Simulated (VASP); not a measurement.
# Mn2Hg5 (P4/mbm) in VASP: notebook, part 2 of 2

VASP 6.6.1. Earlier steps stand in the parts before.

### 5 Single point, PBE, collinear spin, antiferromagnetic start

The input, INCAR:

```
ALGO = Normal
EDIFF = 1E-6
ENCUT = 520
GGA = PE
ISIF = 2
ISMEAR = -1
ISPIN = 2
LASPH = T
LCHARG = T
LELF = T
LMAXMIX = 4
LORBIT = 11
LREAL = F
LUSENCCL = F
LVHAR = T
LWAVE = F
MAGMOM = 4.5 -4.5 4.5 -4.5 0 0 0 0 0 0 0 0 0 0
NBANDS = 103
NELM = 150
PREC = Accurate
SIGMA = 0.05
```

The input, KPOINTS:

```
k-points
0
Gamma
  3 3 10
```

The input, POSCAR:

```
Mn2Hg5
1.0
    9.7577000000      0.0000000000      0.0000000000
    0.0000000000      9.7577000000      0.0000000000
    0.0000000000      0.0000000000      2.9980000000
Mn Hg
4 10
Direct
    0.1800000000      0.6800000000      0.5000000000
    0.3200000000      0.1800000000      0.5000000000
    0.8200000000      0.3200000000      0.5000000000
    0.6800000000      0.8200000000      0.5000000000
    0.0630000000      0.2040000000      0.0000000000
    0.7960000000      0.0630000000      0.0000000000
    0.9370000000      0.7960000000      0.0000000000
    0.2040000000      0.9370000000      0.0000000000
    0.5630000000      0.2960000000      0.0000000000
    0.2960000000      0.4370000000      0.0000000000
    0.4370000000      0.7040000000      0.0000000000
    0.7040000000      0.5630000000      0.0000000000
    0.0000000000      0.5000000000      0.0000000000
    0.5000000000      0.0000000000      0.0000000000
```

The run is started by

```
cat potpaw_PBE.64/Mn_pv/POTCAR potpaw_PBE.64/Hg/POTCAR > POTCAR
mpirun -np 1 vasp_std > vasp.out
```

Run time: 6.1 min. Hardware: 1 × NVIDIA H100 80GB with 1 thread of AMD EPYC 7R13 (Zen 3), shared host; peak memory 1.9 GiB.

Results (log left out):

```yaml
Free_energy: -34.6514 eV
Pressure: 3.1 GPa
Largest_force: 0.082 eV/Å
Band_gap_on_the_k_mesh: zero (filled and empty bands overlap)
Net_moment: 0.00 μB per cell
Site_moments: Mn +3.77, -3.77 (each value once); Hg +0.00, -0.00, -0.03, +0.03 (each value once) μB
Valence_electrons_inside_the_program's_atomic_spheres: Mn 11.40; Hg 10.53, 10.57 (each value once)
```

Forces in eV/Å, atoms in the order of the input:
```
Mn   0.049  0.049  0.000
Mn  -0.049  0.049  0.000
Mn  -0.049 -0.049  0.000
Mn   0.049 -0.049  0.000
Hg   0.070  0.041  0.000
Hg  -0.041  0.070  0.000
Hg  -0.070 -0.041  0.000
Hg   0.041 -0.070  0.000
Hg   0.070 -0.041  0.000
Hg  -0.041 -0.070  0.000
Hg  -0.070  0.041  0.000
Hg   0.041  0.070  0.000
Hg   0.000  0.000  0.000
Hg   0.000  0.000  0.000
```

Stress tensor (GPa, compression positive):
```
3.69 0.00 0.00
0.00 3.69 0.00
0.00 0.00 1.85
```

Levels at points of the mesh, in eV from the Fermi level:
Spin up:
| k point | band 84 | band 85 | band 86 | band 87 | band 88 | band 89 |
| --- | --- | --- | --- | --- | --- | --- |
| (0.00, 0.00, 0.00) | -1.13 | -0.47 | -0.39 | -0.38 | -0.34 | -0.19 |
| (0.00, 0.00, 0.50) | -0.72 | -0.53 | -0.43 | 0.03 | 0.10 | 0.28 |
Spin down:
```tsv
k point	band 84	band 85	band 86	band 87	band 88	band 89
(0.00, 0.00, 0.00)	-1.13	-0.47	-0.39	-0.38	-0.34	-0.19
(0.00, 0.00, 0.50)	-0.72	-0.53	-0.43	0.03	0.10	0.28
```

Caveat: the cell stands under pressure; the antiferromagnetic order is the one typed at the start, and another may lie lower; spin-orbit coupling is left out, which moves the levels of the heavy elements.

### 6 Single point, PBE, collinear spin, ferrimagnetic start

The input, INCAR:

```
  ALGO = Normal
  EDIFF = 1E-7
  ENCUT = 520
  GGA = PE
  ISIF = 2
  ISMEAR = -1
  ISPIN = 2
  LASPH = True
  LCHARG = True
  LELF = True
  LMAXMIX = 4
  LORBIT = 11
  LREAL = False
  LUSENCCL = False
  LVHAR = True
  LWAVE = False
  MAGMOM = 4.5 4.5 4.5 -4.5 0 0 0 0 0 0 0 0 0 0
  NBANDS = 103
  NELM = 150
  PREC = Accurate
  SIGMA = 0.05
```

KPOINTS is that of step 5.

POSCAR is that of step 5.

Potentials or basis: VASP PAW PBE potentials, release 64 (Mn_pv, Hg).

The run is started by

```
cat potpaw_PBE.64/Mn_pv/POTCAR potpaw_PBE.64/Hg/POTCAR > POTCAR
mpirun -np 1 vasp_std > vasp.out
```

OUTCAR:

```text
EDIFF = 1E-7
   ENCUT = 520
   GGA = PE
   ISIF = 2
   ISMEAR = -1
   ISPIN = 2
   LASPH = True
   LORBIT = 11
   LREAL = False
   NELM = 150
   PREC = Accurate

 ion  position               nearest neighbor table
   1  0.180  0.680  0.500-  13 2.90  13 2.90   8 2.93   8 2.93  11 2.93  11 2.93   7 3.02  10 3.02
                            10 3.02   7 3.02
   2  0.320  0.180  0.500-  14 2.90  14 2.90   5 2.93   5 2.93  10 2.93  10 2.93   8 3.02   9 3.02
                             9 3.02   8 3.02
   3  0.820  0.320  0.500-  13 2.90  13 2.90   6 2.93   6 2.93   9 2.93   9 2.93  12 3.02   5 3.02
                            12 3.02   5 3.02
   4  0.680  0.820  0.500-  14 2.90  14 2.90   7 2.93   7 2.93  12 2.93  12 2.93   6 3.02  11 3.02
                            11 3.02   6 3.02
   5  0.063  0.204  0.000-   2 2.93   2 2.93   8 2.95   6 2.95  13 2.95   3 3.02   3 3.02  10 3.22
[... 15 lines left out ...]
  13  0.000  0.500  0.000-   1 2.90   3 2.90   1 2.90   3 2.90  10 2.95  12 2.95   5 2.95   7 2.95

  14  0.500  0.000  0.000-   2 2.90   4 2.90   2 2.90   4 2.90   9 2.95  11 2.95   6 2.95   8 2.95

  LATTYP: Found a simple tetragonal cell.
 ALAT       =     9.7577000000
 C/A-ratio  =     0.3072445351

  Lattice vectors:

 A1 = (   9.7577000000,   0.0000000000,   0.0000000000)
 A2 = (   0.0000000000,   9.7577000000,   0.0000000000)
 A3 = (   0.0000000000,   0.0000000000,   2.9980000000)

Analysis of symmetry for initial positions (statically):
=====================================================================
 Subroutine PRICEL returns:
 Original cell was already a primitive cell.

 Routine SETGRP: Setting up the symmetry group for a
 simple tetragonal supercell.

 Subroutine GETGRP returns: Found 16 space group operations
 (whereof  8 operations were pure point group operations)
 out of a pool of 16 trial point group operations.

The static configuration has the point symmetry C_4h.
 The point group associated with its full space group is D_4h.

Analysis of symmetry for dynamics (positions and initial velocities):
=====================================================================
 Subroutine PRICEL returns:
 Original cell was already a primitive cell.

 Routine SETGRP: Setting up the symmetry group for a
 simple tetragonal supercell.

 Subroutine GETGRP returns: Found 16 space group operations
 (whereof  8 operations were pure point group operations)
 out of a pool of 16 trial point group operations.

The dynamic configuration has the point symmetry C_4h.
 The point group associated with its full space group is D_4h.

Analysis of structural, dynamic, and magnetic symmetry:
=====================================================================
 Subroutine PRICEL returns:
 Original cell was already a primitive cell.

 Routine SETGRP: Setting up the symmetry group for a
 simple tetragonal supercell.

 Subroutine GETGRP returns: Found  4 space group operations
 (whereof  2 operations were pure point group operations)
 out of a pool of 16 trial point group operations.

The overall configuration has the point symmetry C_1h.
 The point group associated with its full space group is C_2v.

 Subroutine INISYM returns: Found  4 space group operations
 (whereof  2 operations are pure point group operations),
 and found     1 'primitive' translations

----------------------------------------------------------------------------------------

                                     Primitive cell

[... 147 lines left out ...]
 maximum number of plane-waves:      7719
 NGX is ok and might be reduce to    80

 number of electron     172.0000006 magnetization       7.5979847

 Free energy of the ion-electron system (eV)
  ---------------------------------------------------
  ext. energy  EPLUGINS =         0.00000000
  ---------------------------------------------------
  free energy    TOTEN  =       -34.51566171 eV

  energy without entropy =      -34.43854710  energy(sigma->0) =      -34.47710441

 E-fermi :   4.3361     XC(G=0): -11.2857

 val. band max:        4.3317109020   @ k =  -0.3333   0.3333   0.1000
 cond. band min:       4.3368931011   @ k =  -0.3333   0.3333   0.4000
 fundamental gap:      0.0051821991
 Fermi energy:         4.3361115390

 spin component 1

 k-point     1 :       0.0000    0.0000    0.0000
  band No.  band energies     occupation
      1     -45.8488      1.00000
      2     -45.8094      1.00000
      3     -45.8092      1.00000
      4     -45.8018      1.00000
      5     -45.7816      1.00000
      6     -45.7816      1.00000
[... 2413 lines left out ...]
     97       5.7798      0.00000
     98       5.8002      0.00000
 Fermi energy:         4.3361115390

 spin component 2

 k-point     1 :       0.0000    0.0000    0.0000
  band No.  band energies     occupation
      1     -45.7879      1.00000
      2     -45.7721      1.00000
      3     -45.6324      1.00000
      4     -41.8522      1.00000
      5     -41.8295      1.00000
      6     -41.8294      1.00000
[... 2413 lines left out ...]
     97       6.5875      0.00000
     98       6.6117      0.00000
 [bands above 98 left out]

------------------------ aborting loop because EDIFF is reached ----------------------------------------

  FORCE on cell =-STRESS in cart. coord.  units (eV):
  Direction    XX          YY          ZZ          XY          YZ          ZX
  --------------------------------------------------------------------------------------
  -------------------------------------------------------------------------------------
  Total        6.5297508      6.5297508      3.6386660      0.0549806      0.0000000      0.0000000
  in kB       36.6505620     36.6505620     20.4233143      0.3085982      0.0000000      0.0000000
  external PRESSURE =      31.2414795 kB  Pullay stress =       0.0000000 kB

 VOLUME and BASIS-vectors are now :
 -----------------------------------------------------------------------------
  energy-cutoff  :      520.00
  volume of cell :      285.45
      direct lattice vectors                 reciprocal lattice vectors
     9.757700000  0.000000000  0.000000000     0.102483167  0.000000000  0.000000000
     0.000000000  9.757700000  0.000000000     0.000000000  0.102483167  0.000000000
     0.000000000  0.000000000  2.998000000     0.000000000  0.000000000  0.333555704

 POSITION                                       TOTAL-FORCE (eV/Angst)
 -----------------------------------------------------------------------------------
      1.75639      6.63524      1.49900         0.052207      0.051037      0.000000
      3.12246      1.75639      1.49900        -0.039290      0.039290      0.000000
      8.00131      3.12246      1.49900        -0.051037     -0.052207      0.000000
      6.63524      8.00131      1.49900         0.050217     -0.050217      0.000000
      0.61474      1.99057      0.00000         0.039852     -0.030705      0.000000
      7.76713      0.61474      0.00000        -0.027180      0.055711      0.000000
      9.14296      7.76713      0.00000        -0.083896     -0.021264      0.000000
      1.99057      9.14296      0.00000        -0.009810     -0.072823      0.000000
      5.49359      2.88828      0.00000         0.072823      0.009810      0.000000
      2.88828      4.26411      0.00000         0.030705     -0.039852      0.000000
      4.26411      6.86942      0.00000        -0.055711      0.027180      0.000000
      6.86942      5.49359      0.00000         0.021264      0.083896      0.000000
      0.00000      4.87885      0.00000        -0.012567      0.012567      0.000000
      4.87885      0.00000      0.00000         0.012424     -0.012424      0.000000
 -----------------------------------------------------------------------------------
    total drift:                               -0.000016      0.000016      0.000000

  FREE ENERGIE OF THE ION-ELECTRON SYSTEM (eV)
  ---------------------------------------------------
  free  energy   TOTEN  =       -34.5156617146 eV

  energy  without entropy=      -34.4385470970  energy(sigma->0) =      -34.47710441

 total charge

# of ion       s       p       d       tot
------------------------------------------
    1        0.243   6.165   4.988  11.397
    2        0.243   6.167   4.985  11.395
    3        0.243   6.165   4.988  11.397
    4        0.244   6.166   4.990  11.400
    5        0.837   0.400   9.295  10.532
    6        0.838   0.396   9.296  10.530
    7        0.839   0.394   9.297  10.530
    8        0.837   0.397   9.297  10.532
    9        0.837   0.397   9.297  10.532
   10        0.837   0.400   9.295  10.532
   11        0.838   0.396   9.296  10.530
   12        0.839   0.394   9.297  10.530
   13        0.845   0.437   9.293  10.575
   14        0.848   0.432   9.293  10.573
--------------------------------------------------
tot          9.367  28.708 112.907 150.982

 magnetization (x)

# of ion       s       p       d       tot
------------------------------------------
    1        0.024   0.021   3.715   3.761
    2        0.022   0.020   3.725   3.766
    3        0.024   0.021   3.715   3.761
    4       -0.036  -0.030  -3.668  -3.734
    5       -0.017  -0.030   0.016  -0.031
    6       -0.006   0.001   0.002  -0.003
    7        0.001   0.002  -0.005  -0.002
    8       -0.015  -0.032   0.017  -0.030
    9       -0.015  -0.032   0.017  -0.030
   10       -0.017  -0.030   0.016  -0.031
   11       -0.006   0.001   0.002  -0.003
   12        0.001   0.002  -0.005  -0.002
   13       -0.018  -0.040   0.022  -0.036
   14       -0.004  -0.000  -0.003  -0.006
--------------------------------------------------
tot         -0.061  -0.126   7.566   7.379
```

It took 15 min on 1 × NVIDIA H100 80GB with 1 thread of AMD EPYC 7R13 (Zen 3), shared host; peak memory 2 GiB.

What came out:

| Item | Value |
| --- | --- |
| Free energy | -34.5157 eV |
| Pressure | 3.1 GPa |
| Largest force | 0.087 eV/Å |
| Net moment | 7.60 μB per cell |
| Site moments | Mn +3.76, +3.77, -3.73 (each value once); Hg -0.03, -0.00, -0.04, -0.01 (each value once) μB |
| Valence electrons inside the program's atomic spheres | Mn 11.40, 11.39 (each value once); Hg 10.53, 10.57 (each value once) |

Forces in eV/Å, atoms in the order of the input:
```
Mn   0.052  0.051  0.000
Mn  -0.039  0.039  0.000
Mn  -0.051 -0.052  0.000
Mn   0.050 -0.050  0.000
Hg   0.040 -0.031  0.000
Hg  -0.027  0.056  0.000
Hg  -0.084 -0.021  0.000
Hg  -0.010 -0.073  0.000
Hg   0.073  0.010  0.000
Hg   0.031 -0.040  0.000
Hg  -0.056  0.027  0.000
Hg   0.021  0.084  0.000
Hg  -0.013  0.013  0.000
Hg   0.012 -0.012  0.000
```

Levels at points of the mesh, in eV from the Fermi level:
Spin up:
```tsv
k point	band 88	band 89	band 90	band 91	band 92	band 93
(0.00, 0.00, 0.00)	-1.17	-1.12	-0.42	-0.37	-0.23	0.28
(0.00, 0.00, 0.50)	-0.53	-0.52	-0.45	-0.05	0.16	0.34
```
Spin down:
| k point | band 79 | band 80 | band 81 | band 82 | band 83 | band 84 | band 85 | band 86 |
| --- | --- | --- | --- | --- | --- | --- | --- | --- |
| (0.00, 0.00, 0.00) | -1.20 | -0.87 | -0.46 | -0.39 | -0.37 | -0.32 | -0.06 | 0.01 |
| (0.00, 0.00, 0.50) | -1.14 | -0.87 | -0.85 | -0.63 | -0.20 | -0.20 | 0.08 | 0.30 |

Caveat: the cell stands under pressure; spin-orbit coupling is left out, which moves the levels of the heavy elements.

### 7 Single point, r2SCAN, collinear spin, ferromagnetic start

POSCAR is that of step 6.

The input, INCAR.step1:

```
SYSTEM = Mn2Hg5
PREC = Accurate
ENCUT = 520
ISMEAR = -1
SIGMA = 0.05
LREAL = .False.
LASPH = .True.
NELM = 150
ISPIN = 2
MAGMOM = 4.5 4.5 4.5 4.5 0 0 0 0 0 0 0 0 0 0
LMAXMIX = 4
NBANDS = 103
GGA = PE
ALGO = Normal
EDIFF = 1E-4
LWAVE = .True.
LCHARG = .False.
LUSENCCL = .False.
```

The input, INCAR.step2:

```
SYSTEM = Mn2Hg5
PREC = Accurate
ENCUT = 520
EDIFF = 1E-7
ISMEAR = -1
SIGMA = 0.05
LREAL = .False.
LASPH = .True.
NELM = 150
ALGO = Normal
ISIF = 2
LWAVE = .False.
LCHARG = .False.
ISPIN = 2
MAGMOM = 4.5 4.5 4.5 4.5 0 0 0 0 0 0 0 0 0 0
LORBIT = 11
LMAXMIX = 4
METAGGA = R2SCAN
LMIXTAU = .True.
NBANDS = 103
ISTART = 1
LUSENCCL = .False.
```

The input, KPOINTS:

```
regular mesh
0
Gamma
  3 3 10
  0 0 0
```

The run is started by

```
cat potpaw_PBE.64/Mn_pv/POTCAR potpaw_PBE.64/Hg/POTCAR > POTCAR
cp INCAR.step1 INCAR
mpirun -np 1 vasp_std > vasp.out
cp INCAR.step2 INCAR
mpirun -np 1 vasp_std > vasp.out
```

Wall time 20 min (1 × NVIDIA H100 80GB with 1 thread of AMD EPYC 7R13 (Zen 3), shared host); peak memory 2 GiB.

Results (log left out):

* Free energy: -551.8796 eV
* Pressure: 2.6 GPa
* Largest force: 0.081 eV/Å
* Net moment: 16.31 μB per cell
* Site moments: Mn +4.09; Hg -0.03, -0.05 (each value once) μB
* Valence electrons inside the program's atomic spheres: Mn 11.37; Hg 10.55, 10.60 (each value once)

Forces on the atoms (eV/Å):
```
Mn   0.040  0.040  0.000
Mn  -0.040  0.040  0.000
Mn  -0.040 -0.040  0.000
Mn   0.040 -0.040  0.000
Hg   0.035 -0.073  0.000
Hg   0.073  0.035  0.000
Hg  -0.035  0.073  0.000
Hg  -0.073 -0.035  0.000
Hg   0.035  0.073  0.000
Hg   0.073 -0.035  0.000
Hg  -0.035 -0.073  0.000
Hg  -0.073  0.035  0.000
Hg   0.000  0.000  0.000
Hg   0.000  0.000  0.000
```

Stress tensor (GPa, compression positive):
```
2.86 0.00 0.00
0.00 2.86 0.00
0.00 0.00 2.17
```

Levels at points of the mesh, in eV from the Fermi level:
Spin up:
| k point | band 92 | band 93 | band 94 | band 95 | band 96 | band 97 |
| --- | --- | --- | --- | --- | --- | --- |
| (0.00, 0.00, 0.00) | -1.47 | -1.47 | -1.47 | -0.01 | 0.10 | 0.51 |
| (0.00, 0.00, 0.50) | -0.67 | -0.67 | -0.51 | -0.51 | -0.46 | 0.62 |
Spin down:
| k point | band 74 | band 75 | band 76 | band 77 | band 78 | band 79 | band 80 | band 81 | band 82 | band 83 |
| --- | --- | --- | --- | --- | --- | --- | --- | --- | --- | --- |
| (0.00, 0.00, 0.00) | -1.85 | -1.14 | -0.68 | -0.49 | -0.49 | -0.23 | -0.16 | -0.16 | 0.43 | 0.68 |
| (0.00, 0.00, 0.50) | -1.26 | -1.11 | -1.11 | -0.93 | -0.93 | -0.77 | -0.21 | -0.21 | -0.06 | 0.42 |

Caveat: the PAW data sets were made with another functional, which shifts forces and pressure a little; spin-orbit coupling is left out, which moves the levels of the heavy elements.

### 8 Summary

| level | spin | gap on the mesh (eV) | pressure (GPa) | moment (μB) | largest force (eV/Å) |
| --- | --- | --- | --- | --- | --- |
| PBE | off | none | -4.9 | - | 0.36 |
| PBE | collinear, ferromagnetic start | none | 3.5 | 15.55 | 0.07 |
| PBE | collinear, antiferromagnetic start | none | 3.1 | 0.00 | 0.08 |
| PBE | collinear, ferrimagnetic start | none | 3.1 | 7.60 | 0.09 |
| r2SCAN | collinear, ferromagnetic start | none | 2.6 | 16.31 | 0.08 |

Alike in all rows: task single point; potentials or basis VASP PAW PBE potentials, release 64 (Mn_pv, Hg); cell as given; k mesh 3 × 3 × 10; cutoff (eV) 520; smearing fermi-dirac 0.05 eV.

The pressure there spans -4.9 GPa (PBE) to 3.5 GPa (PBE); a positive pressure means that this level wants a larger cell, a negative one a smaller.

Caveats: spin-orbit coupling is left out, which moves the levels of the heavy elements; the cell stands under pressure (at least some runs); the stress differs along the axes, from -9 to -3 GPa (at least some runs); the antiferromagnetic order is the one typed at the start, and another may lie lower (at least some runs); the PAW data sets were made with another functional, which shifts forces and pressure a little (at least some runs).

Absolute energies hang on the potentials; compare differences alone.

The gap in the log of VASP goes by the Fermi energy; the results here count the filled bands.